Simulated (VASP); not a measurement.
# AlRh in VASP: single point with PBEsol

Aim: the single point of AlRh with PBEsol.

Everything below comes from runs of VASP 6.6.1. Logs are shortened: lines on timing, memory, paths and dates and some standing lists are left out, and cuts for length are marked.

## (1) The cell of the first run

The cell holds a slab with vacuum, 12 atoms: a = 4.186 Å, b = 5.127 Å, c = 20.042 Å, α = 90.00°, β = 90.00°, γ = 90.00°.

## (2) Single point, PBEsol

Contents of INCAR:

```
PREC = Accurate
ENCUT = 400
EDIFF = 1E-6
ISMEAR = 1
SIGMA = 0.1
LREAL = False
LASPH = True
NELM = 120
ALGO = Normal
ISIF = 2
LWAVE = False
LCHARG = False
LDIPOL = True
IDIPOL = 3
DIPOL = 0.5 0.5 0.500
GGA = PS
NBANDS = 66
GGA_COMPAT = False
NELMDL = -8
```

Contents of KPOINTS:

```
regular mesh
0
Gamma
  10 8 1
```

Contents of POSCAR:

```
AlRh
1.0
    4.1860721000      0.0000000000      0.0000000000
    0.0000000000      5.1268704000      0.0000000000
    0.0000000000      0.0000000000     20.0421000000
Rh Al
6 6
Direct
    0.0000000000     -0.0079943728      0.3562481451
    0.5000000000      0.6540082158      0.4085564418
    0.0000000000      0.3315885966      0.4716489198
    0.5000000000      0.0017446365      0.5283495751
    0.0000000000      0.6793250561      0.5914418740
    0.5000000000      0.3413278304      0.6437501199
    0.0000000000      0.4945304157      0.3518711027
    0.5000000000      0.1580004096      0.4044488601
    0.0000000000      0.8316108114      0.4713288018
    0.5000000000      0.5017226046      0.5286693995
    0.0000000000      0.1753325540      0.5955495318
    0.5000000000      0.8388032422      0.6481272496
```

Potentials or basis: VASP PAW PBE potentials, release 64 (Rh_pv, Al).

Command:

```
cat potpaw_PBE.64/Rh_pv/POTCAR potpaw_PBE.64/Al/POTCAR > POTCAR
mpirun -np 1 vasp_std > vasp.out
```

OUTCAR:

```text
PREC = Accurate
   ENCUT = 400
   EDIFF = 1E-6
   ISMEAR = 1
   LREAL = False
   LASPH = True
   NELM = 120
   ISIF = 2
   GGA = PS
   NELMDL = -8

 ion  position               nearest neighbor table
   1  0.000  0.992  0.356-   9 2.45   8 2.46   8 2.46   7 2.55   7 2.58   3 2.89   2 2.91   2 2.91

   2  0.500  0.654  0.409-   7 2.52   7 2.52  10 2.53   8 2.54   8 2.59   9 2.61   9 2.61   1 2.91
                             1 2.91   3 2.95   3 2.95   4 2.99
   3  0.000  0.332  0.472-  10 2.54  10 2.54   7 2.54   9 2.56   9 2.56  11 2.61   8 2.64   8 2.64
                             1 2.89   4 2.92   4 2.92   2 2.95   2 2.95   5 2.99
   4  0.500  0.002  0.528-   9 2.54   9 2.54  12 2.54  10 2.56  10 2.56   8 2.61  11 2.64  11 2.64
                             6 2.89   3 2.92   3 2.92   5 2.95   5 2.95   2 2.99
   5  0.000  0.679  0.591-  12 2.52  12 2.52   9 2.53  11 2.54  11 2.59  10 2.61  10 2.61   6 2.91
                             6 2.91   4 2.95   4 2.95   3 2.99
   6  0.500  0.341  0.644-  10 2.45  11 2.46  11 2.46  12 2.55  12 2.58   4 2.89   5 2.91   5 2.91

   7  0.000  0.495  0.352-   2 2.52   2 2.52   3 2.54   1 2.55   1 2.58   8 2.91   8 2.91   9 2.95

   8  0.500  0.158  0.404-   1 2.46   1 2.46   2 2.54   2 2.59   4 2.61   3 2.64   3 2.64   7 2.91
                             7 2.91   9 3.00   9 3.00  10 3.05
   9  0.000  0.832  0.471-   1 2.45   5 2.53   4 2.54   4 2.54   3 2.56   3 2.56   2 2.61   2 2.61
                            10 2.93  10 2.93   7 2.95   8 3.00   8 3.00  11 3.05
  10  0.500  0.502  0.529-   6 2.45   2 2.53   3 2.54   3 2.54   4 2.56   4 2.56   5 2.61   5 2.61
                             9 2.93   9 2.93  12 2.95  11 3.00  11 3.00   8 3.05
  11  0.000  0.175  0.596-   6 2.46   6 2.46   5 2.54   5 2.59   3 2.61   4 2.64   4 2.64  12 2.91
                            12 2.91  10 3.00  10 3.00   9 3.05
  12  0.500  0.839  0.648-   5 2.52   5 2.52   4 2.54   6 2.55   6 2.58  11 2.91  11 2.91  10 2.95

  LATTYP: Found a simple orthorhombic cell.
 ALAT       =     4.1860721000
 B/A-ratio  =     1.2247448867
 C/A-ratio  =     4.7878057332

  Lattice vectors:

 A1 = (   4.1860721000,   0.0000000000,   0.0000000000)
 A2 = (   0.0000000000,   5.1268704000,   0.0000000000)
 A3 = (   0.0000000000,   0.0000000000,  20.0421000000)

Analysis of symmetry for initial positions (statically):
=====================================================================
 Subroutine PRICEL returns:
 Original cell was already a primitive cell.

 Routine SETGRP: Setting up the symmetry group for a
 simple orthorhombic supercell.

 Subroutine GETGRP returns: Found  4 space group operations
 (whereof  2 operations were pure point group operations)
 out of a pool of  8 trial point group operations.

The static configuration has the point symmetry C_1h.
 The point group associated with its full space group is C_2h.

Analysis of symmetry for dynamics (positions and initial velocities):
=====================================================================
 Subroutine PRICEL returns:
 Original cell was already a primitive cell.

 Routine SETGRP: Setting up the symmetry group for a
 simple orthorhombic supercell.

 Subroutine GETGRP returns: Found  4 space group operations
 (whereof  2 operations were pure point group operations)
 out of a pool of  8 trial point group operations.

The dynamic configuration has the point symmetry C_1h.
 The point group associated with its full space group is C_2h.

 Subroutine INISYM returns: Found  4 space group operations
 (whereof  2 operations are pure point group operations),
 and found     1 'primitive' translations

----------------------------------------------------------------------------------------

                                     Primitive cell

  volume of cell :     430.1325

  direct lattice vectors                    reciprocal lattice vectors
     4.186072100  0.000000000  0.000000000     0.238887429  0.000000000  0.000000000
     0.000000000  5.126870400  0.000000000     0.000000000  0.195050766  0.000000000
     0.000000000  0.000000000 20.042100000     0.000000000  0.000000000  0.049894971

  length of vectors
     4.186072100  5.126870400 20.042100000     0.238887429  0.195050766  0.049894971

  position of ions in fractional coordinates (direct lattice)
     0.000000000  0.992005627  0.356248145
     0.500000000  0.654008216  0.408556442
     0.000000000  0.331588597  0.471648920
     0.500000000  0.001744636  0.528349575
     0.000000000  0.679325056  0.591441874
     0.500000000  0.341327830  0.643750120
     0.000000000  0.494530416  0.351871103
     0.500000000  0.158000410  0.404448860
     0.000000000  0.831610811  0.471328802
[... 46 lines left out ...]
            Coordinates               Weight
  0.000000  0.000000  0.000000      1.000000
  0.100000  0.000000  0.000000      2.000000
  0.200000  0.000000  0.000000      2.000000
  0.300000  0.000000  0.000000      2.000000
  0.400000  0.000000  0.000000      2.000000
  0.500000  0.000000  0.000000      1.000000
[... 16 lines left out ...]
  0.400000  0.375000  0.000000      4.000000
  0.500000  0.375000  0.000000      2.000000
 [... further k-points ...]
   k-points           NKPTS =     30   k-points in BZ     NKDIM =     30   number of bands    NBANDS=     66
   number of dos      NEDOS =    301   number of ions     NIONS =     12
   total plane-waves  NPLWV = 141120
   dimension x,y,z NGX =    28 NGY =   36 NGZ =  140
   dimension x,y,z NGXF=    56 NGYF=   72 NGZF=  280
   ions per type =               6   6
   NGX,Y,Z   is equivalent  to a cutoff of  11.12, 11.67, 11.61 a.u.
   NGXF,Y,Z  is equivalent  to a cutoff of  22.24, 23.35, 23.23 a.u.
 SYSTEM =  unknown system
   PREC   = accura    normal or accurate (medium, high low for compatibility)
   ISTART =      0    job   : 0-new  1-cont  2-samecut
   ICHARG =      2    charge: 1-file 2-atom 10-const
   ISPIN  =      1    spin polarized calculation?
   LNONCOLLINEAR =      F non collinear calculations
   LSORBIT =      F    spin-orbit coupling
   LASPH  =      T    aspherical Exc in radial PAW
   ENCUT  =  400.0 eV  29.40 Ry    5.42 a.u.   6.83  8.36 32.68*2*pi/ulx,y,z
   NELM   =    120;   NELMIN=  2; NELMDL= -8     # of ELM steps
   EDIFF  = 0.1E-05   stopping-criterion for ELM
   LREAL  =      F    real-space projection
   EDIFFG = 0.1E-04   stopping-criterion for IOM
   NSW    =      0    number of steps for IOM
   IBRION =     -1    ionic relax: 0-MD 1-quasi-New 2-CG
   NFREE  =      0    steps in history (QN), initial steepest desc. (CG)
   ISIF   =      2    stress and relaxation
   ISYM   =      2    0-nonsym 1-usesym 2-fastsym
   POTIM  = 0.5000    time-step for ionic-motion
   TEBEG  =    0.0;   TEEND  =   0.0 temperature during run
   PSTRESS=    0.0 pullay stress
   NELECT =     108.0000    total number of electrons
   NUPDOWN=      -1.0000    fix difference up-down
   EMIN   =  10.00;   EMAX   =-10.00  energy-range for DOS
   EFERMI =   0.00;   METHOD = LEGACY
   ISMEAR =     1;   SIGMA  =   0.10  broadening in eV -4-tet -1-fermi 0-gaus
   EFERMI_NEDOS =   21; number of points for ismear=-14 and -15
   IALGO  =     38    algorithm
   IMIX   =      4    mixing-type and parameters
     AMIX     =   0.40;   BMIX     =  1.00
     AMIX_MAG =   1.60;   BMIX_MAG =  1.00
  volume/ion in A,a.u.               =      35.84       241.89
  Fermi-wavevector in a.u.,A,eV,Ry     =   1.032798  1.951705 14.512946  1.066671
  Thomas-Fermi vector in A             =   2.167013
   LORBIT       =      0    0 simple, 1 ext, 2 COOP (PROOUT), +10 PAW based schemes
   GGA     = PS    functional components
   LHFCALC =     F    Hartree Fock is set to
   AEXX    =    0.0000 exact exchange contribution
   IVDW    =     0    specifies the selected vdW correction
   LEPSILON=     F    determine dielectric tensor
   LRPA    =     F    only Hartree local field effects (RPA)
 non-spin polarized calculation
 Methfessel and Paxton  Order N= 1 SIGMA  =   0.10
  energy-cutoff  :      400.00
  volume of cell :      430.13
 maximum number of plane-waves:      7858
 NGX is ok and might be reduce to    28
   NGX = 13   NGY = 17   NGZ = 65

 number of electron     107.9999959 magnetization

 dipolmoment           0.000000      0.000000      0.001160 electrons x Angstroem

 Free energy of the ion-electron system (eV)
  ---------------------------------------------------
  ext. energy  EPLUGINS =         0.00000000
  ---------------------------------------------------
  free energy    TOTEN  =       -79.85187800 eV

  energy without entropy =      -79.85394737  energy(sigma->0) =      -79.85256779

 E-fermi :   1.2055     XC(G=0):  -5.6971

 val. band max:        1.1963293453   @ k =   0.3000   0.0000   0.0000
 cond. band min:       1.2125351599   @ k =   0.4000   0.0000   0.0000
 fundamental gap:      0.0162058145
 Fermi energy:         1.2054942318

 k-point     1 :       0.0000    0.0000    0.0000
  band No.  band energies     occupation
      1     -45.0548      2.00000
      2     -45.0461      2.00000
      3     -45.0285      2.00000
      4     -45.0160      2.00000
      5     -44.9780      2.00000
      6     -44.9663      2.00000
[... 1645 lines left out ...]
     65       6.8131      0.00000
     66       6.8172      0.00000

 [... further k-points ...]

------------------------ aborting loop because EDIFF is reached ----------------------------------------

 vacuum level on the upper side and lower side of the slab       (xc-potential included)        -0.132        -0.142

  FORCE on cell =-STRESS in cart. coord.  units (eV):
  Direction    XX          YY          ZZ          XY          YZ          ZX
  --------------------------------------------------------------------------------------
  -------------------------------------------------------------------------------------
  Total       -3.4150531     -5.9614532     -0.4556091      0.0000000      0.0371328      0.0000000
  in kB      -12.7205466    -22.2054949     -1.6970737      0.0000000      0.1383140      0.0000000
  external PRESSURE =     -12.2077051 kB  Pullay stress =       0.0000000 kB

 VOLUME and BASIS-vectors are now :
 -----------------------------------------------------------------------------
  energy-cutoff  :      400.00
  volume of cell :      430.13
      direct lattice vectors                 reciprocal lattice vectors
     4.186072100  0.000000000  0.000000000     0.238887429  0.000000000  0.000000000
     0.000000000  5.126870400  0.000000000     0.000000000  0.195050766  0.000000000
     0.000000000  0.000000000 20.042100000     0.000000000  0.000000000  0.049894971

 POSITION                                       TOTAL-FORCE (eV/Angst)
 -----------------------------------------------------------------------------------
      0.00000      5.08588      7.13996         0.000000     -0.003464     -0.026779
      2.09304      3.35302      8.18833         0.000000      0.003066     -0.010089
      0.00000      1.70001      9.45283         0.000000     -0.010277     -0.005462
      2.09304      0.00894     10.58924         0.000000      0.010277      0.005462
      0.00000      3.48281     11.85374         0.000000     -0.003066      0.010089
      2.09304      1.74994     12.90210         0.000000      0.003464      0.026779
      0.00000      2.53539      7.05224         0.000000     -0.001071     -0.007597
      2.09304      0.81005      8.10600         0.000000     -0.003350      0.002968
      0.00000      4.26356      9.44642         0.000000      0.001885      0.002410
      2.09304      2.57227     10.59564         0.000000     -0.001885     -0.002410
      0.00000      0.89891     11.93606         0.000000      0.003350     -0.002968
      2.09304      4.30044     12.98983         0.000000      0.001071      0.007597
 -----------------------------------------------------------------------------------
    total drift:                                0.000000      0.003319      0.248595

  FREE ENERGIE OF THE ION-ELECTRON SYSTEM (eV)
  ---------------------------------------------------
  free  energy   TOTEN  =       -79.8518779973 eV

  energy  without entropy=      -79.8539473700  energy(sigma->0) =      -79.85256779

 vacuum level on the upper side and lower side of the slab         5.644         5.634
```

Run time: 38 min. Hardware: 1 thread of Intel Xeon 8259CL, shared host; peak memory 0.63 GiB.

What came out:

```
Free energy            : -79.8519 eV
Largest force          : 0.027 eV/Å
Band gap on the k mesh : zero (bands 54 and 55 overlap by 0.45 eV)
```

Forces on the atoms (eV/Å):
```
Rh   0.000 -0.003 -0.027
Rh   0.000  0.003 -0.010
Rh   0.000 -0.010 -0.005
Rh   0.000  0.010  0.005
Rh   0.000 -0.003  0.010
Rh   0.000  0.003  0.027
Al   0.000 -0.001 -0.008
Al   0.000 -0.003  0.003
Al   0.000  0.002  0.002
Al   0.000 -0.002 -0.002
Al   0.000  0.003 -0.003
Al   0.000  0.001  0.008
```

Levels at points of the mesh, in eV from the Fermi level:
```csv
k point,band 50,band 51,band 52,band 53,band 54,band 55,band 56,band 57,band 58,band 59
"(0.00, 0.00, 0.00)",-0.97,-0.61,-0.54,-0.19,-0.13,-0.12,0.25,0.97,1.87,2.31
"(0.50, 0.00, 0.00)",-1.47,-0.98,-0.98,-0.60,-0.60,-0.20,-0.20,0.51,0.52,1.71
"(0.00, 0.50, 0.00)",-0.93,-0.86,-0.37,-0.10,-0.05,0.94,1.23,2.67,2.96,2.97
"(0.50, 0.50, 0.00)",-1.22,-1.08,-1.08,-0.76,-0.75,0.08,0.08,1.24,1.25,1.68
```

Caveat: the PAW data sets were made with another functional, which shifts forces and pressure a little.
